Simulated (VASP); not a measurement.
# GaSiCN (an interface model) in VASP: further runs

The runs below take GaSiCN (an interface model) through single point, with PBEsol, PBE.

Program: VASP 6.6.1. These are calculated values, not measurements. Logs are shortened: lines on timing, memory, paths and dates and some standing lists are left out, and cuts for length are marked.

### 1 The cell of the first run

The cell holds layers of an interface, 16 atoms: a = 5.048 Å, b = 3.076 Å, c = 10.979 Å, α = 90.00°, β = 90.00°, γ = 90.00°.

### 2 Single point, PBEsol

INCAR reads:

```
PREC = Accurate
ENCUT = 520
EDIFF = 1E-6
ISMEAR = -1
SIGMA = 0.05
LREAL = False
LASPH = True
NELM = 120
ALGO = Normal
ISIF = 2
LWAVE = False
LCHARG = True
GGA = PS
LELF = True
LVHAR = True
NBANDS = 66
GGA_COMPAT = False
```

KPOINTS reads:

```
regular mesh
0
Gamma
  3 4 1
```

POSCAR reads:

```
GaSiCN
1.0
    0.0000000000      0.0000000000      5.0475700000
    3.0760170000      0.0000000000      0.0000000000
    0.0000000000     10.9791400000      0.0000000000
Si Ga C N
4 4 4 4
Direct
    0.9884010000      0.9841320000      0.1639390000
    0.0057750000      0.5025130000      0.4031880000
    0.5111140000      0.4814670000      0.0778280000
    0.5041700000      0.9982740000      0.3246200000
    0.9991720000      0.0113250000      0.6491290000
    0.0033180000      0.5009600000      0.9085030000
    0.5066250000      0.5037340000      0.5663150000
    0.5138860000      0.9806600000      0.8234290000
    0.3903350000      0.0119840000      0.1641420000
    0.3777080000      0.4750400000      0.4025060000
    0.8746120000      0.4913040000      0.0849650000
    0.8730050000      0.9959950000      0.3288970000
    0.3759870000      0.0004650000      0.6491160000
    0.3627650000      0.4953830000      0.9086750000
    0.8761550000      0.4800570000      0.5656570000
    0.8537200000      0.0260730000      0.8269350000
```

Potentials or basis: VASP PAW PBE potentials, release 64 (Si, Ga_d, C, N).

Run with:

```console
> cat potpaw_PBE.64/Si/POTCAR potpaw_PBE.64/Ga_d/POTCAR potpaw_PBE.64/C/POTCAR potpaw_PBE.64/N/POTCAR > POTCAR
> mpirun -np 1 vasp_std > vasp.out
```

OUTCAR:

```text
PREC = Accurate
   ENCUT = 520
   EDIFF = 1E-6
   ISMEAR = -1
   LREAL = False
   LASPH = True
   NELM = 120
   ISIF = 2
   GGA = PS

 ion  position               nearest neighbor table
   1  0.988  0.984  0.164-  11 1.84  11 1.87  12 1.90   9 2.03   3 3.01   4 3.01   3 3.01   2 3.02
                             2 3.07   4 3.15
   2  0.006  0.503  0.403-  12 1.85  10 1.88  12 1.88  15 1.90   1 3.02   4 3.07   1 3.07   4 3.08
                             4 3.08   4 3.09
   3  0.511  0.481  0.078-   9 1.83  11 1.84   9 1.98  14 2.00   1 3.01   1 3.01   4 3.09   4 3.14

   4  0.504  0.998  0.325-  10 1.81   9 1.85  12 1.86  10 1.93   1 3.01   2 3.07   2 3.08   2 3.08
                             3 3.09   2 3.09   3 3.14   1 3.15
   5  0.999  0.011  0.649-  15 1.82  13 1.90  15 1.97  16 2.09
   6  0.003  0.501  0.909-  14 1.81  16 1.87  16 2.00  11 2.04
   7  0.507  0.504  0.566-  15 1.87  13 1.90  13 1.91  10 1.91
   8  0.514  0.981  0.823-  16 1.72  14 1.92  14 1.99  13 2.04
   9  0.390  0.012  0.164-   3 1.83   4 1.85   3 1.98   1 2.03
  10  0.378  0.475  0.403-   4 1.81   2 1.88   7 1.91   4 1.93
  11  0.875  0.491  0.085-   3 1.84   1 1.84   1 1.87   6 2.04
  12  0.873  0.996  0.329-   2 1.85   4 1.86   2 1.88   1 1.90
  13  0.376  0.000  0.649-   7 1.90   5 1.90   7 1.91   8 2.04
  14  0.363  0.495  0.909-   6 1.81   8 1.92   8 1.99   3 2.00
  15  0.876  0.480  0.566-   5 1.82   7 1.87   2 1.90   5 1.97
  16  0.854  0.026  0.827-   8 1.72   6 1.87   6 2.00   5 2.09

  LATTYP: Found a simple orthorhombic cell.
 ALAT       =     3.0760170000
 B/A-ratio  =     1.6409434668
 C/A-ratio  =     3.5692715612

  Lattice vectors:

 A1 = (  -3.0760170000,   0.0000000000,   0.0000000000)
 A2 = (   0.0000000000,   0.0000000000,   5.0475700000)
 A3 = (   0.0000000000,  10.9791400000,   0.0000000000)

Analysis of symmetry for initial positions (statically):
=====================================================================
 Subroutine PRICEL returns:
 Original cell was already a primitive cell.

 Routine SETGRP: Setting up the symmetry group for a
 simple orthorhombic supercell.

 Subroutine GETGRP returns: Found  1 space group operations
 (whereof  1 operations were pure point group operations)
 out of a pool of  8 trial point group operations.

The static configuration has the point symmetry C_1 .

Analysis of symmetry for dynamics (positions and initial velocities):
=====================================================================
 Subroutine PRICEL returns:
 Original cell was already a primitive cell.

 Routine SETGRP: Setting up the symmetry group for a
 simple orthorhombic supercell.

 Subroutine GETGRP returns: Found  1 space group operations
 (whereof  1 operations were pure point group operations)
 out of a pool of  8 trial point group operations.

The dynamic configuration has the point symmetry C_1 .

 Subroutine INISYM returns: Found  1 space group operations
 (whereof  1 operations are pure point group operations),
 and found     1 'primitive' translations

----------------------------------------------------------------------------------------

                                     Primitive cell

  volume of cell :     170.4666

  direct lattice vectors                    reciprocal lattice vectors
     0.000000000  0.000000000  5.047570000     0.000000000  0.000000000  0.198115133
     3.076017000  0.000000000  0.000000000     0.325095733  0.000000000  0.000000000
     0.000000000 10.979140000  0.000000000     0.000000000  0.091081815  0.000000000

  length of vectors
     5.047570000  3.076017000 10.979140000     0.198115133  0.325095733  0.091081815

  position of ions in fractional coordinates (direct lattice)
     0.988401000  0.984132000  0.163939000
     0.005775000  0.502513000  0.403188000
     0.511114000  0.481467000  0.077828000
     0.504170000  0.998274000  0.324620000
     0.999172000  0.011325000  0.649129000
     0.003318000  0.500960000  0.908503000
[... 8 lines left out ...]
     0.876155000  0.480057000  0.565657000
     0.853720000  0.026073000  0.826935000

  ion indices of the primitive-cell ions
   primitive index   ion index
                 1           1
                 2           2
                 3           3
                 4           4
                 5           5
                 6           6
[... 8 lines left out ...]
                15          15
                16          16

----------------------------------------------------------------------------------------

 KPOINTS: regular mesh

Automatic generation of k-mesh.
 Grid dimensions read from file:
 generate k-points for:    3    4    1

 Generating k-lattice:

  Cartesian coordinates                     Fractional coordinates (reciprocal lattice)
     0.000000000  0.000000000  0.066038378     0.333333333  0.000000000  0.000000000
     0.081273933  0.000000000  0.000000000     0.000000000  0.250000000  0.000000000
     0.000000000  0.091081815  0.000000000     0.000000000  0.000000000  1.000000000

  Length of vectors
     0.066038378  0.081273933  0.091081815

  Shift w.r.t. Gamma in fractional coordinates (k-lattice)
     0.000000000  0.000000000  0.000000000

 Subroutine IBZKPT returns following result:
 ===========================================

 Found      7 irreducible k-points:

 Following reciprocal coordinates:
            Coordinates               Weight
  0.000000  0.000000  0.000000      1.000000
  0.333333  0.000000  0.000000      2.000000
  0.000000  0.250000  0.000000      2.000000
  0.333333  0.250000  0.000000      2.000000
 -0.333333  0.250000  0.000000      2.000000
  0.000000  0.500000  0.000000      1.000000
  0.333333  0.500000  0.000000      2.000000
   k-points           NKPTS =      7   k-points in BZ     NKDIM =      7   number of bands    NBANDS=     66
   number of dos      NEDOS =    301   number of ions     NIONS =     16
   total plane-waves  NPLWV =  80640
   dimension x,y,z NGX =    40 NGY =   24 NGZ =   84
   dimension x,y,z NGXF=    80 NGYF=   48 NGZF=  168
   ions per type =               4   4   4   4
   NGX,Y,Z   is equivalent  to a cutoff of  13.17, 12.97, 12.72 a.u.
   NGXF,Y,Z  is equivalent  to a cutoff of  26.35, 25.94, 25.44 a.u.
 SYSTEM =  unknown system
   PREC   = accura    normal or accurate (medium, high low for compatibility)
   ISTART =      0    job   : 0-new  1-cont  2-samecut
   ICHARG =      2    charge: 1-file 2-atom 10-const
   ISPIN  =      1    spin polarized calculation?
   LNONCOLLINEAR =      F non collinear calculations
   LSORBIT =      F    spin-orbit coupling
   LASPH  =      T    aspherical Exc in radial PAW
   ENCUT  =  520.0 eV  38.22 Ry    6.18 a.u.   9.39  5.72 20.41*2*pi/ulx,y,z
   NELM   =    120;   NELMIN=  2; NELMDL= -5     # of ELM steps
   EDIFF  = 0.1E-05   stopping-criterion for ELM
   LREAL  =      F    real-space projection
   EDIFFG = 0.1E-04   stopping-criterion for IOM
   NSW    =      0    number of steps for IOM
   IBRION =     -1    ionic relax: 0-MD 1-quasi-New 2-CG
   NFREE  =      0    steps in history (QN), initial steepest desc. (CG)
   ISIF   =      2    stress and relaxation
   ISYM   =      2    0-nonsym 1-usesym 2-fastsym
   POTIM  = 0.5000    time-step for ionic-motion
   TEBEG  =    0.0;   TEEND  =   0.0 temperature during run
   PSTRESS=    0.0 pullay stress
   NELECT =     104.0000    total number of electrons
   NUPDOWN=      -1.0000    fix difference up-down
   EMIN   =  10.00;   EMAX   =-10.00  energy-range for DOS
   EFERMI =   0.00;   METHOD = LEGACY
   ISMEAR =    -1;   SIGMA  =   0.05  broadening in eV -4-tet -1-fermi 0-gaus
   EFERMI_NEDOS =   21; number of points for ismear=-14 and -15
   IALGO  =     38    algorithm
   IMIX   =      4    mixing-type and parameters
     AMIX     =   0.40;   BMIX     =  1.00
     AMIX_MAG =   1.60;   BMIX_MAG =  1.00
  volume/ion in A,a.u.               =      10.65        71.90
  Fermi-wavevector in a.u.,A,eV,Ry     =   1.388480  2.623846 26.230337  1.927875
  Thomas-Fermi vector in A             =   2.512602
   LORBIT       =      0    0 simple, 1 ext, 2 COOP (PROOUT), +10 PAW based schemes
   GGA     = PS    functional components
   LHFCALC =     F    Hartree Fock is set to
   AEXX    =    0.0000 exact exchange contribution
   IVDW    =     0    specifies the selected vdW correction
   LEPSILON=     F    determine dielectric tensor
   LRPA    =     F    only Hartree local field effects (RPA)
 non-spin polarized calculation
  energy-cutoff  :      520.00
  volume of cell :      170.47
 maximum number of plane-waves:      4608
 NGX is ok and might be reduce to    40
   NGX = 19   NGY = 11   NGZ = 41

 number of electron     104.0000014 magnetization

 Free energy of the ion-electron system (eV)
  ---------------------------------------------------
  ext. energy  EPLUGINS =         0.00000000
  ---------------------------------------------------
  free energy    TOTEN  =      -114.27367413 eV

  energy without entropy =     -114.27367413  energy(sigma->0) =     -114.27367413

 E-fermi :   8.3453     XC(G=0): -11.8198

 val. band max:        7.2338954187   @ k =   0.0000   0.0000   0.0000
 cond. band min:       9.9209042022   @ k =   0.0000   0.0000   0.0000
 fundamental gap:      2.6870087834
 Fermi energy:         8.3453156420

 k-point     1 :       0.0000    0.0000    0.0000
  band No.  band energies     occupation
      1      -9.8420      2.00000
      2      -9.4162      2.00000
      3      -8.7203      2.00000
      4      -8.5582      2.00000
      5      -7.7226      2.00000
      6      -7.0384      2.00000
[... 56 lines left out ...]
     63      14.1970      0.00000
     64      14.4477      0.00000

 k-point     2 :       0.3333    0.0000    0.0000
  band No.  band energies     occupation
      1      -9.5790      2.00000
      2      -9.2250      2.00000
      3      -8.8229      2.00000
      4      -8.5609      2.00000
      5      -7.3299      2.00000
      6      -7.0364      2.00000
[... 56 lines left out ...]
     63      14.1489      0.00000
     64      14.4597      0.00000

 k-point     3 :       0.0000    0.2500    0.0000
  band No.  band energies     occupation
      1      -9.4384      2.00000
      2      -9.1596      2.00000
      3      -8.6612      2.00000
      4      -8.4700      2.00000
      5      -7.1226      2.00000
      6      -6.9972      2.00000
[... 56 lines left out ...]
     63      14.2997      0.00000
     64      14.5139      0.00000

 k-point     4 :       0.3333    0.2500    0.0000
  band No.  band energies     occupation
      1      -9.2722      2.00000
      2      -9.0218      2.00000
      3      -8.6963      2.00000
      4      -8.4371      2.00000
      5      -6.9893      2.00000
      6      -6.9475      2.00000
[... 56 lines left out ...]
     63      13.7370      0.00000
     64      13.9369      0.00000

 k-point     5 :      -0.3333    0.2500    0.0000
  band No.  band energies     occupation
      1      -9.2701      2.00000
      2      -9.0440      2.00000
      3      -8.6727      2.00000
      4      -8.4395      2.00000
      5      -6.9872      2.00000
      6      -6.9446      2.00000
[... 56 lines left out ...]
     63      13.8133      0.00000
     64      13.9985      0.00000

 k-point     6 :       0.0000    0.5000    0.0000
  band No.  band energies     occupation
      1      -9.0627      2.00000
      2      -8.9265      2.00000
      3      -8.6189      2.00000
      4      -8.3840      2.00000
      5      -6.9637      2.00000
      6      -6.9524      2.00000
[... 56 lines left out ...]
     63      14.2271      0.00000
     64      14.4279      0.00000

 k-point     7 :       0.3333    0.5000    0.0000
  band No.  band energies     occupation
      1      -9.0117      2.00000
      2      -8.8779      2.00000
      3      -8.5599      2.00000
      4      -8.3357      2.00000
      5      -6.9729      2.00000
      6      -6.9210      2.00000
[... 56 lines left out ...]
     63      13.6740      0.00000
     64      13.8123      0.00000
 [bands above 64 left out]

------------------------ aborting loop because EDIFF is reached ----------------------------------------

  FORCE on cell =-STRESS in cart. coord.  units (eV):
  Direction    XX          YY          ZZ          XY          YZ          ZX
  --------------------------------------------------------------------------------------
  -------------------------------------------------------------------------------------
  Total        9.4735613     -5.4597677     15.8423444     -0.1417691      1.1220140      0.2630975
  in kB       89.0398552    -51.3151196    148.8986045     -1.3324553     10.5455551      2.4727937
  external PRESSURE =      62.2077801 kB  Pullay stress =       0.0000000 kB

 VOLUME and BASIS-vectors are now :
 -----------------------------------------------------------------------------
  energy-cutoff  :      520.00
  volume of cell :      170.47
      direct lattice vectors                 reciprocal lattice vectors
     0.000000000  0.000000000  5.047570000     0.000000000  0.000000000  0.198115133
     3.076017000  0.000000000  0.000000000     0.325095733  0.000000000  0.000000000
     0.000000000 10.979140000  0.000000000     0.000000000  0.091081815  0.000000000

 POSITION                                       TOTAL-FORCE (eV/Angst)
 -----------------------------------------------------------------------------------
      3.02721      1.79991      4.98902         0.684890     -0.130217      1.540386
      1.54574      4.42666      0.02915        -0.720931      0.927548      0.063216
      1.48100      0.85448      2.57988         1.473922     -0.195023     -1.423668
      3.07071      3.56405      2.54483        -1.129890      0.068948     -0.514499
      0.03484      7.12688      5.04339        -1.412821      1.599994      0.442743
      1.54096      9.97458      0.01675         0.764380      1.025686     -1.609192
[... 8 lines left out ...]
      1.47666      6.21043      4.42245         1.759191     -1.645031      1.212720
      0.08020      9.07904      4.30921        -0.910653     -1.552379      4.499901
 -----------------------------------------------------------------------------------
    total drift:                               -0.001024      0.000534     -0.000314

  FREE ENERGIE OF THE ION-ELECTRON SYSTEM (eV)
  ---------------------------------------------------
  free  energy   TOTEN  =      -114.2736741317 eV

  energy  without entropy=     -114.2736741316  energy(sigma->0) =     -114.27367413
```

Wall time 2.4 min (1 thread of Intel Xeon (Emerald Rapids), shared host); peak memory 0.3 GiB.

What came out:

* Free energy: -114.2737 eV
* Pressure: 6.2 GPa
* Largest force: 4.846 eV/Å
* Band gap on the k mesh: 2.69 eV

Forces on the atoms (eV/Å):
```
Si   0.685 -0.130  1.540
Si  -0.721  0.928  0.063
Si   1.474 -0.195 -1.424
Si  -1.130  0.069 -0.514
Ga  -1.413  1.600  0.443
Ga   0.764  1.026 -1.609
Ga  -0.181  0.221 -1.088
Ga   0.344 -0.712 -4.338
C   -1.581 -1.628 -1.647
C    1.529 -0.965 -0.903
C   -0.388 -0.576  0.106
C    0.242  0.004  0.487
N   -0.056  1.886  0.337
N   -0.417  1.670  2.835
N    1.759 -1.645  1.213
N   -0.911 -1.552  4.500
```

Stress tensor (GPa, compression positive):
```
 8.90 -0.13  0.25
-0.13 -5.13  1.05
 0.25  1.05 14.89
```

Caveat: the k points lie up to 0.57 Å⁻¹ apart; the PAW data sets were made with another functional, which shifts forces and pressure a little.

(Continued in part 2 of 2.)
